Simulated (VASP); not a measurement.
# SmSN (P1) in VASP: single point with PBE

Aim: the single point of SmSN with PBE.

Everything below comes from runs of VASP 6.6.1. Logs are shortened: lines on timing, memory, paths and dates and some standing lists are left out, and cuts for length are marked.

## 1. The cell of the first run

The typed cell holds 6 atoms: a = 3.779 Å, b = 4.035 Å, c = 6.710 Å, α = 87.73°, β = 87.66°, γ = 92.24°.

## 2. Single point, PBE, collinear spin, antiferromagnetic start

INCAR reads:

```
SYSTEM = SmSN
ALGO = Normal ; EDIFF = 1E-6
ENCUT = 520 ; GGA = PE
ISIF = 2 ; ISMEAR = -1
ISPIN = 2 ; LASPH = .TRUE.
LCHARG = .FALSE. ; LMAXMIX = 6
LORBIT = 11 ; LREAL = .FALSE.
LWAVE = .FALSE. ; MAGMOM = 0 0 0 0 5 -5
NBANDS = 40 ; NELM = 150
PREC = Accurate ; SIGMA = 0.1
```

KPOINTS reads:

```
Automatic mesh
0
Gamma
  5 5 3
  0 0.5 0
```

POSCAR reads:

```
SmSN
1.0
    3.7774630000     -0.0771300000      0.0778970000
   -0.0771300000      4.0330300000      0.0781580000
    0.1383110000      0.1387740000      6.7071080000
N S Sm
2 2 2
Direct
    0.7605590000      0.2713600000      0.0183020000
    0.2692630000      0.8006470000      0.9687140000
    0.2681080000      0.1679970000      0.6541610000
    0.7664260000      0.7724150000      0.3260570000
    0.1932670000      0.3013710000      0.2361760000
    0.7318930000      0.6830470000      0.7366940000
```

Potentials or basis: VASP PAW PBE potentials, release 64 (N, S, Sm).

Started as:

```sh
cat potpaw_PBE.64/N/POTCAR potpaw_PBE.64/S/POTCAR potpaw_PBE.64/Sm/POTCAR > POTCAR
mpirun -np 1 vasp_std > vasp.out
```

OUTCAR:

```text
SYSTEM = SmSN
   EDIFF = 1E-6
   ENCUT = 520
   GGA = PE
   ISIF = 2
   ISMEAR = -1
   ISPIN = 2
   LASPH = .TRUE.
   LORBIT = 11
   LREAL = .FALSE.
   NELM = 150
   PREC = Accurate

 ion  position               nearest neighbor table
   1  0.761  0.271  0.018-   5 2.24   6 2.47   5 2.55
   2  0.269  0.801  0.969-   6 2.37   5 2.64   6 2.65
   3  0.268  0.168  0.654-   6 2.73   6 2.75   6 2.78   5 2.86   6 3.01
   4  0.766  0.772  0.326-   5 2.61   5 2.66   6 2.76   5 2.92   5 3.16
   5  0.193  0.301  0.236-   1 2.24   1 2.55   4 2.61   2 2.64   4 2.66   3 2.86   4 2.92   4 3.16

   6  0.732  0.683  0.737-   2 2.37   1 2.47   2 2.65   3 2.73   3 2.75   4 2.76   3 2.78   3 3.01

  LATTYP: Found a triclinic cell.
 ALAT       =     5.4190370255
 B/A-ratio  =     0.6973662041
 C/A-ratio  =     1.4698913335
 COS(alpha) =     0.0145470273
 COS(beta)  =     0.4121069747
 COS(gamma) =     0.6682466176

  Lattice vectors:

 A1 = (  -3.7003330000,  -3.9559000000,  -0.1560550000)
 A2 = (  -3.7774630000,   0.0771300000,  -0.0778970000)
 A3 = (  -0.0611810000,  -4.1718040000,  -6.7852660000)

Analysis of symmetry for initial positions (statically):
=====================================================================
 Subroutine PRICEL returns:
 Original cell was already a primitive cell.

 Routine SETGRP: Setting up the symmetry group for a
 triclinic supercell.

 Subroutine GETGRP returns: Found  1 space group operations
 (whereof  1 operations were pure point group operations)
 out of a pool of  2 trial point group operations.

The static configuration has the point symmetry C_1 .

Analysis of symmetry for dynamics (positions and initial velocities):
=====================================================================
 Subroutine PRICEL returns:
 Original cell was already a primitive cell.

 Routine SETGRP: Setting up the symmetry group for a
 triclinic supercell.

 Subroutine GETGRP returns: Found  1 space group operations
 (whereof  1 operations were pure point group operations)
 out of a pool of  2 trial point group operations.

The dynamic configuration has the point symmetry C_1 .

Analysis of structural, dynamic, and magnetic symmetry:
=====================================================================
 Subroutine PRICEL returns:
 Original cell was already a primitive cell.

 Routine SETGRP: Setting up the symmetry group for a
 triclinic supercell.

 Subroutine GETGRP returns: Found  1 space group operations
 (whereof  1 operations were pure point group operations)
 out of a pool of  2 trial point group operations.

The overall configuration has the point symmetry C_1 .

 Subroutine INISYM returns: Found  1 space group operations
 (whereof  1 operations are pure point group operations),
 and found     1 'primitive' translations

----------------------------------------------------------------------------------------

                                     Primitive cell

  volume of cell :     102.0543

  direct lattice vectors                    reciprocal lattice vectors
     3.777463000 -0.077130000  0.077897000     0.264948482  0.005174986 -0.005570723
    -0.077130000  4.033030000  0.078158000     0.005174985  0.248153072 -0.005241149
     0.138311000  0.138774000  6.707108000    -0.003137441 -0.002951833  0.149221331

  length of vectors
     3.779053280  4.034524593  6.709969141     0.265057563  0.248262356  0.149283497

  position of ions in fractional coordinates (direct lattice)
     0.760559000  0.271360000  0.018302000
     0.269263000  0.800647000  0.968714000
     0.268108000  0.167997000  0.654161000
     0.766426000  0.772415000  0.326057000
     0.193267000  0.301371000  0.236176000
     0.731893000  0.683047000  0.736694000

  ion indices of the primitive-cell ions
   primitive index   ion index
                 1           1
                 2           2
[... 26 lines left out ...]
 Subroutine IBZKPT returns following result:
 ===========================================

 Found     38 irreducible k-points:

 Following reciprocal coordinates:
            Coordinates               Weight
 -0.000000  0.100000  0.000000      2.000000
  0.200000  0.100000  0.000000      2.000000
  0.400000  0.100000  0.000000      2.000000
 -0.400000  0.100000 -0.000000      2.000000
 -0.200000  0.100000 -0.000000      2.000000
 -0.000000  0.300000  0.000000      2.000000
[... 16 lines left out ...]
 -0.200000  0.300000  0.333333      2.000000
 -0.000000  0.500000  0.333333      2.000000
 [... further k-points ...]
   k-points           NKPTS =     38   k-points in BZ     NKDIM =     38   number of bands    NBANDS=     40
   number of dos      NEDOS =    301   number of ions     NIONS =      6
   total plane-waves  NPLWV =  42000
   dimension x,y,z NGX =    28 NGY =   30 NGZ =   50
   dimension x,y,z NGXF=    56 NGYF=   60 NGZF=  100
   ions per type =               2   2   2
   NGX,Y,Z   is equivalent  to a cutoff of  12.32, 12.36, 12.39 a.u.
   NGXF,Y,Z  is equivalent  to a cutoff of  24.64, 24.72, 24.78 a.u.
 SYSTEM =  SmSN
   PREC   = accura    normal or accurate (medium, high low for compatibility)
   ISTART =      0    job   : 0-new  1-cont  2-samecut
   ICHARG =      2    charge: 1-file 2-atom 10-const
   ISPIN  =      2    spin polarized calculation?
   LNONCOLLINEAR =      F non collinear calculations
   LSORBIT =      F    spin-orbit coupling
   LASPH  =      T    aspherical Exc in radial PAW
   ENCUT  =  520.0 eV  38.22 Ry    6.18 a.u.   7.03  7.50 12.48*2*pi/ulx,y,z
   NELM   =    150;   NELMIN=  2; NELMDL= -5     # of ELM steps
   EDIFF  = 0.1E-05   stopping-criterion for ELM
   LREAL  =      F    real-space projection
[... 7 lines left out ...]
   TEBEG  =    0.0;   TEEND  =   0.0 temperature during run
   PSTRESS=    0.0 pullay stress
   NELECT =      54.0000    total number of electrons
   NUPDOWN=      -1.0000    fix difference up-down
   EMIN   =  10.00;   EMAX   =-10.00  energy-range for DOS
   EFERMI =   0.00;   METHOD = LEGACY
   ISMEAR =    -1;   SIGMA  =   0.10  broadening in eV -4-tet -1-fermi 0-gaus
   EFERMI_NEDOS =   21; number of points for ismear=-14 and -15
   IALGO  =     38    algorithm
   IMIX   =      4    mixing-type and parameters
     AMIX     =   0.40;   BMIX     =  1.00
     AMIX_MAG =   1.60;   BMIX_MAG =  1.00
  volume/ion in A,a.u.               =      17.01       114.78
  Fermi-wavevector in a.u.,A,eV,Ry     =   1.324125  2.502234 23.855196  1.753307
  Thomas-Fermi vector in A             =   2.453683
   LORBIT       =     11    0 simple, 1 ext, 2 COOP (PROOUT), +10 PAW based schemes
   GGA     = PE    functional components
   LHFCALC =     F    Hartree Fock is set to
   AEXX    =    0.0000 exact exchange contribution
   IVDW    =     0    specifies the selected vdW correction
   LEPSILON=     F    determine dielectric tensor
   LRPA    =     F    only Hartree local field effects (RPA)
 spin polarized calculation
  energy-cutoff  :      520.00
  volume of cell :      102.05
 maximum number of plane-waves:      2769
   NGX = 15   NGY = 15   NGZ = 25

 number of electron      54.0000001 magnetization      -0.0951529

 number of electron      54.0000001 magnetization       0.0910600

 Free energy of the ion-electron system (eV)
  ---------------------------------------------------
  ext. energy  EPLUGINS =         0.00000000
  ---------------------------------------------------
  free energy    TOTEN  =       -45.58101656 eV

  energy without entropy =      -45.18681822  energy(sigma->0) =      -45.38391739

 E-fermi :   4.0329     XC(G=0): -10.9427

 val. band max:        4.0325890077   @ k =  -0.0000   0.1000   0.3333
 cond. band min:       4.0336176965   @ k =   0.4000   0.1000   0.3333
 fundamental gap:      0.0010286888
 Fermi energy:         4.0328992939

 spin component 1

 k-point     1 :      -0.0000    0.1000    0.0000
  band No.  band energies     occupation
      1     -35.1197      1.00000
      2     -32.8176      1.00000
      3     -14.9022      1.00000
      4     -14.6230      1.00000
      5     -14.5290      1.00000
      6     -13.2663      1.00000
[... 997 lines left out ...]
     38       7.7185      0.00000
     39       8.5782      0.00000

 [... further k-points ...]

 spin component 2

 k-point     1 :      -0.0000    0.1000    0.0000
  band No.  band energies     occupation
      1     -35.1796      1.00000
      2     -32.7728      1.00000
      3     -14.9208      1.00000
      4     -14.6818      1.00000
      5     -14.5552      1.00000
      6     -13.3012      1.00000
[... 997 lines left out ...]
     38       7.6954      0.00000
     39       8.7103      0.00000

 [... further k-points ...]

 [bands above 39 left out]

------------------------ aborting loop because EDIFF is reached ----------------------------------------

  FORCE on cell =-STRESS in cart. coord.  units (eV):
  Direction    XX          YY          ZZ          XY          YZ          ZX
  --------------------------------------------------------------------------------------
  -------------------------------------------------------------------------------------
  Total        2.8422834      1.5474987      1.3353934      0.0962369      0.1166749     -0.7107539
  in kB       44.6217724     24.2945991     20.9647004      1.5108486      1.8317103    -11.1583172
  external PRESSURE =      29.9603573 kB  Pullay stress =       0.0000000 kB

 VOLUME and BASIS-vectors are now :
 -----------------------------------------------------------------------------
  energy-cutoff  :      520.00
  volume of cell :      102.05
      direct lattice vectors                 reciprocal lattice vectors
     3.777463000 -0.077130000  0.077897000     0.264948482  0.005174986 -0.005570723
    -0.077130000  4.033030000  0.078158000     0.005174985  0.248153072 -0.005241149
     0.138311000  0.138774000  6.707108000    -0.003137441 -0.002951833  0.149221331

 POSITION                                       TOTAL-FORCE (eV/Angst)
 -----------------------------------------------------------------------------------
      2.85458      1.03828      0.20321        -0.497630      0.286857     -0.162227
      1.08936      3.34270      6.58082         0.019722      0.094150     -0.295784
      1.09029      0.74764      4.42154        -0.441774      0.531410     -0.152452
      2.88067      3.10131      2.30697        -1.271680     -0.076573      0.389775
      0.73948      1.23331      1.62267         1.635739     -0.677375     -1.745016
      2.81391      2.80053      5.05148         0.555622     -0.158469      1.965705
 -----------------------------------------------------------------------------------
    total drift:                                0.000610      0.000738      0.000236

  FREE ENERGIE OF THE ION-ELECTRON SYSTEM (eV)
  ---------------------------------------------------
  free  energy   TOTEN  =       -45.5810165616 eV

  energy  without entropy=      -45.1868182181  energy(sigma->0) =      -45.38391739

 total charge

# of ion       s       p       d       f       tot
--------------------------------------------------
    1        1.327   2.152   0.000   0.000   3.479
    2        1.330   2.110   0.000   0.000   3.440
    3        1.350   2.387   0.000   0.000   3.737
    4        1.351   2.410   0.000   0.000   3.761
    5        2.035   5.668   0.602   5.263  13.568
    6        2.032   5.671   0.559   5.274  13.536
--------------------------------------------------
tot          9.424  20.399   1.161  10.538  41.521

 magnetization (x)

# of ion       s       p       d       f       tot
--------------------------------------------------
    1       -0.012  -0.432   0.000   0.000  -0.444
    2        0.014   0.510   0.000   0.000   0.524
    3        0.009   0.096   0.000   0.000   0.105
    4       -0.007  -0.098   0.000   0.000  -0.105
    5       -0.015  -0.085   0.071   5.069   5.040
    6        0.016   0.086  -0.063  -5.104  -5.066
--------------------------------------------------
tot          0.005   0.078   0.008  -0.035   0.056
```

Wall time 58 min (1 thread of Intel Xeon Platinum 8259CL at 2.50GHz (Skylake/Cascade Lake), shared host); peak memory 0.41 GiB.

What came out:

- Free energy: -45.5810 eV
- Pressure: 3.0 GPa
- Largest force: 2.486 eV/Å
- Net moment: 0.09 μB per cell
- Site moments: N -0.44, +0.52; S +0.10, -0.10; Sm +5.04, -5.07 μB
- Valence electrons inside the program's atomic spheres: N 3.48, 3.44; S 3.74, 3.76; Sm 13.57, 13.54

Forces on the atoms (eV/Å):
```
N   -0.498  0.287 -0.162
N    0.020  0.094 -0.296
S   -0.442  0.531 -0.152
S   -1.272 -0.077  0.390
Sm   1.636 -0.677 -1.745
Sm   0.556 -0.158  1.966
```

Stress tensor (GPa, compression positive):
```
 4.46  0.15 -1.12
 0.15  2.43  0.18
-1.12  0.18  2.10
```

Levels at points of the mesh, in eV from the Fermi level:
Spin up:
```tsv
k point	band 24	band 25	band 26	band 27	band 28	band 29	band 30	band 31
(0.00, 0.50, 0.00)	-0.73	-0.38	-0.33	-0.05	0.05	0.09	0.35	0.67
```
Spin down:
```tsv
k point	band 23	band 24	band 25	band 26	band 27	band 28	band 29	band 30	band 31	band 32
(0.00, 0.50, 0.00)	-0.70	-0.46	-0.43	-0.26	-0.13	0.01	0.20	0.34	0.72	3.18
```

Caveat: the magnetic or orbital state may not be the lowest; spin-orbit coupling is left out, which moves the levels of the heavy elements; semilocal functionals describe open f shells poorly, which spoils levels, moments and volumes; forces of over 1 eV/Å act on the atoms, so gaps and moduli don't describe the material at rest. With open d or f shells a metallic result of PBE can be an artefact of self-interaction; +U or a hybrid may open a gap.
